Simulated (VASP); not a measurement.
# Rh (Fm-3m) in VASP: relaxation of cell and atoms with PBEsol

Aim: the relaxation of cell and atoms of Rh with PBEsol.

Everything below comes from runs of VASP 6.6.1. Logs are shortened: lines on timing, memory, paths and dates and some standing lists are left out, and cuts for length are marked.

## (1) The cell of the first run

The structure is cubic, space group Fm-3m (No. 225). The conventional cell has a = 3.784 Å, b = 3.784 Å, c = 3.784 Å, α = 90.00°, β = 90.00°, γ = 90.00°. Within 3.5 Å of Rh (site symmetry m-3m) lie 12 Rh at 2.68 Å.

## (2) Relaxation of cell and atoms, PBEsol

INCAR reads:

```
PREC = Accurate
ENCUT = 600
EDIFF = 1E-6
ISMEAR = 0
SIGMA = 0.1
LREAL = False
LASPH = True
NELM = 80
ALGO = Normal
ISIF = 3
LWAVE = False
LCHARG = False
GGA = PS
IBRION = 2
NSW = 100
EDIFFG = -0.01
```

KPOINTS reads:

```
Automatic mesh
0
Gamma
  24 24 24
```

POSCAR reads:

```
Rh
1.0
    0.0000000000      1.8921328144      1.8921328144
    1.8921328144      0.0000000000      1.8921328144
    1.8921328144      1.8921328144      0.0000000000
Rh
1
Direct
    0.0000000000      0.0000000000      0.0000000000
```

Potentials or basis: VASP PAW PBE potentials, release 64 (Rh_pv).

On the command line:

```console
$ cat potpaw_PBE.64/Rh_pv/POTCAR > POTCAR
$ mpirun -np 1 vasp_std > vasp.out
```

OUTCAR:

```text
PREC = Accurate
   ENCUT = 600
   EDIFF = 1E-6
   ISMEAR = 0
   LREAL = False
   LASPH = True
   NELM = 80
   ISIF = 3
   GGA = PS
   IBRION = 2
   NSW = 100
   EDIFFG = -0.01

 ion  position               nearest neighbor table
   1  0.000  0.000  0.000-

  LATTYP: Found a face centered cubic cell.
 ALAT       =     3.7842656288

  Lattice vectors:

 A1 = (   0.0000000000,   1.8921328144,   1.8921328144)
 A2 = (   1.8921328144,   0.0000000000,   1.8921328144)
 A3 = (   1.8921328144,   1.8921328144,   0.0000000000)

Analysis of symmetry for initial positions (statically):
=====================================================================
 Subroutine PRICEL returns:
 Original cell was already a primitive cell.

 Routine SETGRP: Setting up the symmetry group for a
 face centered cubic supercell.

 Subroutine GETGRP returns: Found 48 space group operations
 (whereof 48 operations were pure point group operations)
 out of a pool of 48 trial point group operations.

The static configuration has the point symmetry O_h .

Analysis of symmetry for dynamics (positions and initial velocities):
=====================================================================
 Subroutine PRICEL returns:
 Original cell was already a primitive cell.

 Routine SETGRP: Setting up the symmetry group for a
 face centered cubic supercell.

 Subroutine GETGRP returns: Found 48 space group operations
 (whereof 48 operations were pure point group operations)
 out of a pool of 48 trial point group operations.

The dynamic configuration has the point symmetry O_h .

 Subroutine INISYM returns: Found 48 space group operations
 (whereof 48 operations are pure point group operations),
 and found     1 'primitive' translations

----------------------------------------------------------------------------------------

                                     Primitive cell

  volume of cell :      13.5483

  direct lattice vectors                    reciprocal lattice vectors
     0.000000000  1.892132814  1.892132814    -0.264252063  0.264252063  0.264252063
     1.892132814  0.000000000  1.892132814     0.264252063 -0.264252063  0.264252063
     1.892132814  1.892132814  0.000000000     0.264252063  0.264252063 -0.264252063

  length of vectors
     2.675879888  2.675879888  2.675879888     0.457697999  0.457697999  0.457697999

  position of ions in fractional coordinates (direct lattice)
     0.000000000  0.000000000  0.000000000

  ion indices of the primitive-cell ions
   primitive index   ion index
                 1           1

----------------------------------------------------------------------------------------

 KPOINTS: Automatic mesh

Automatic generation of k-mesh.
 Grid dimensions read from file:
 generate k-points for:   24   24   24

 Generating k-lattice:

  Cartesian coordinates                     Fractional coordinates (reciprocal lattice)
    -0.011010503  0.011010503  0.011010503     0.041666667  0.000000000  0.000000000
     0.011010503 -0.011010503  0.011010503     0.000000000  0.041666667  0.000000000
     0.011010503  0.011010503 -0.011010503     0.000000000  0.000000000  0.041666667

  Length of vectors
     0.019070750  0.019070750  0.019070750

  Shift w.r.t. Gamma in fractional coordinates (k-lattice)
     0.000000000  0.000000000  0.000000000

 Subroutine IBZKPT returns following result:
 ===========================================

 Found    413 irreducible k-points:

 Following reciprocal coordinates:
            Coordinates               Weight
  0.000000  0.000000  0.000000      1.000000
  0.041667  0.000000  0.000000      8.000000
  0.083333  0.000000  0.000000      8.000000
  0.125000  0.000000  0.000000      8.000000
  0.166667  0.000000  0.000000      8.000000
  0.208333  0.000000  0.000000      8.000000
[... 16 lines left out ...]
  0.416667  0.041667  0.000000     24.000000
  0.458333  0.041667  0.000000     24.000000
 [... further k-points ...]
   k-points           NKPTS =    413   k-points in BZ     NKDIM =    413   number of bands    NBANDS=     11
   number of dos      NEDOS =    301   number of ions     NIONS =      1
   total plane-waves  NPLWV =  13824
   dimension x,y,z NGX =    24 NGY =   24 NGZ =   24
   dimension x,y,z NGXF=    48 NGYF=   48 NGZF=   48
   ions per type =               1
   NGX,Y,Z   is equivalent  to a cutoff of  14.91, 14.91, 14.91 a.u.
   NGXF,Y,Z  is equivalent  to a cutoff of  29.82, 29.82, 29.82 a.u.
 SYSTEM =  unknown system
   PREC   = accura    normal or accurate (medium, high low for compatibility)
   ISTART =      0    job   : 0-new  1-cont  2-samecut
   ICHARG =      2    charge: 1-file 2-atom 10-const
   ISPIN  =      1    spin polarized calculation?
   LNONCOLLINEAR =      F non collinear calculations
   LSORBIT =      F    spin-orbit coupling
   LASPH  =      T    aspherical Exc in radial PAW
   ENCUT  =  600.0 eV  44.10 Ry    6.64 a.u.   5.34  5.34  5.34*2*pi/ulx,y,z
   NELM   =     80;   NELMIN=  2; NELMDL= -5     # of ELM steps
   EDIFF  = 0.1E-05   stopping-criterion for ELM
   LREAL  =      F    real-space projection
   EDIFFG = -.1E-01   stopping-criterion for IOM
   NSW    =    100    number of steps for IOM
   IBRION =      2    ionic relax: 0-MD 1-quasi-New 2-CG
   NFREE  =      1    steps in history (QN), initial steepest desc. (CG)
   ISIF   =      3    stress and relaxation
   ISYM   =      2    0-nonsym 1-usesym 2-fastsym
   POTIM  = 0.5000    time-step for ionic-motion
   TEBEG  =    0.0;   TEEND  =   0.0 temperature during run
   PSTRESS=    0.0 pullay stress
   NELECT =      15.0000    total number of electrons
   NUPDOWN=      -1.0000    fix difference up-down
   EMIN   =  10.00;   EMAX   =-10.00  energy-range for DOS
   EFERMI =   0.00;   METHOD = LEGACY
   ISMEAR =     0;   SIGMA  =   0.10  broadening in eV -4-tet -1-fermi 0-gaus
   EFERMI_NEDOS =   21; number of points for ismear=-14 and -15
   IALGO  =     38    algorithm
   IMIX   =      4    mixing-type and parameters
     AMIX     =   0.40;   BMIX     =  1.00
     AMIX_MAG =   1.60;   BMIX_MAG =  1.00
  volume/ion in A,a.u.               =      13.55        91.43
  Fermi-wavevector in a.u.,A,eV,Ry     =   1.693598  3.200436 39.025234  2.868274
  Thomas-Fermi vector in A             =   2.774975
   LORBIT       =      0    0 simple, 1 ext, 2 COOP (PROOUT), +10 PAW based schemes
   GGA     = PS    functional components
   LHFCALC =     F    Hartree Fock is set to
   AEXX    =    0.0000 exact exchange contribution
   IVDW    =     0    specifies the selected vdW correction
   LEPSILON=     F    determine dielectric tensor
   LRPA    =     F    only Hartree local field effects (RPA)
 conjugate gradient relaxation of ions
 non-spin polarized calculation
 Gauss-broadening in eV      SIGMA  =   0.10
  energy-cutoff  :      600.00
  volume of cell :       13.55
 maximum number of plane-waves:       469
 NGX is ok and might be reduce to    24

--------------------------------------- Ionic step        1  -------------------------------------------

 number of electron      15.0000002 magnetization

 Free energy of the ion-electron system (eV)
  ---------------------------------------------------
  ext. energy  EPLUGINS =         0.00000000
  ---------------------------------------------------
  free energy    TOTEN  =        -8.14185955 eV

  energy without entropy =       -8.13636911  energy(sigma->0) =       -8.13911433

------------------------ aborting loop because EDIFF is reached ----------------------------------------

  FORCE on cell =-STRESS in cart. coord.  units (eV):
  Direction    XX          YY          ZZ          XY          YZ          ZX
  --------------------------------------------------------------------------------------
  -------------------------------------------------------------------------------------
  Total       -0.1048950     -0.1048950     -0.1048950      0.0000000     -0.0000000      0.0000000
  in kB      -12.4045325    -12.4045325    -12.4045325      0.0000000     -0.0000000      0.0000000
  external PRESSURE =     -12.4045325 kB  Pullay stress =       0.0000000 kB
[... 55 lines left out ...]
  energy  without entropy=       -8.1352383106  energy(sigma->0) =       -8.13789130

--------------------------------------- Ionic step        3  -------------------------------------------

 number of electron      15.0000002 magnetization

 Free energy of the ion-electron system (eV)
  ---------------------------------------------------
  ext. energy  EPLUGINS =         0.00000000
  ---------------------------------------------------
  free energy    TOTEN  =        -8.14207775 eV

  energy without entropy =       -8.13663588  energy(sigma->0) =       -8.13935682

 E-fermi :  12.0971     XC(G=0): -14.3386

 val. band max:       12.0962214293   @ k =   0.4167   0.0833   0.0417
 cond. band min:      12.1061413339   @ k =   0.3333   0.1250   0.0000
 fundamental gap:      0.0099199047
 Fermi energy:        12.0970937450

 k-point     1 :       0.0000    0.0000    0.0000
  band No.  band energies     occupation
      1     -34.2728      2.00000
      2     -34.2728      2.00000
      3     -34.2728      2.00000
      4       3.9064      2.00000
      5       8.9104      2.00000
      6       8.9104      2.00000
      7       8.9104      2.00000
      8      11.0854      2.00000
      9      11.0854      2.00000
     10      28.0184      0.00000
     11      32.4070      0.00000
[... 309 lines left out ...]
 k-point    24 :       0.4583    0.0417    0.0000
  band No.  band energies     occupation
      1     -35.0309      2.00000
      2     -34.3839      2.00000
      3     -34.3834      2.00000
      4       5.8571      2.00000
      5       8.8126      2.00000
      6       8.9250      2.00000
      7      11.6103      2.00000
      8      12.6570      0.00000
      9      13.2002      0.00000
     10      21.4601      0.00000
     11      27.7709      0.00000

 [... further k-points ...]

------------------------ aborting loop because EDIFF is reached ----------------------------------------

  FORCE on cell =-STRESS in cart. coord.  units (eV):
  Direction    XX          YY          ZZ          XY          YZ          ZX
  --------------------------------------------------------------------------------------
  -------------------------------------------------------------------------------------
  Total        0.0047372      0.0047372      0.0047372      0.0000000      0.0000000      0.0000000
  in kB        0.5623997      0.5623997      0.5623997      0.0000000      0.0000000      0.0000000
  external PRESSURE =       0.5623997 kB  Pullay stress =       0.0000000 kB
[... 16 lines left out ...]
  FREE ENERGIE OF THE ION-ELECTRON SYSTEM (eV)
  ---------------------------------------------------
  free  energy   TOTEN  =        -8.1420777522 eV

  energy  without entropy=       -8.1366358838  energy(sigma->0) =       -8.13935682

 reached required accuracy - stopping structural energy minimisation
```

Run time: 64 s. Hardware: 1 thread of AMD EPYC 9R45 (Zen 5), shared host; peak memory 0.17 GiB.

Results:

| Quantity | Value |
| --- | --- |
| Free energy | -8.1421 eV |
| Relaxed volume | 13.50 Å³/atom |
| Relaxed cell | a = 2.672 Å, b = 2.672 Å, c = 2.672 Å, α = 60.00°, β = 60.00°, γ = 60.00° |
| Space group after relaxing (to 0.1 Å) | Fm-3m (No. 225) |
| Energy gained by relaxing | 0.2 meV/atom |
| Ionic steps | 3 |
| Pressure after relaxing | 0.1 GPa |
| Band gap on the k mesh | zero (an odd number of electrons rules out a gap without spin polarisation) |

Step by step:
```
step  energy change (eV)  largest force (eV/Å)  pressure (GPa)  volume (Å³)
   1              0.0000                0.0000           -1.24        13.55
   2              0.0013                0.0000            3.10        13.34
   3             -0.0002                0.0000            0.06        13.50
```

Final structure:
```yaml
crystal:
  lattice:
    - [0.00000, 1.88967, 1.88967]
    - [1.88967, 0.00000, 1.88967]
    - [1.88967, 1.88967, 0.00000]
  atoms:
    - { symbol: Rh, position: [0.00000, 0.00000, 0.00000] }
```

Caveat: the PAW data sets were made with another functional, which shifts forces and pressure a little.
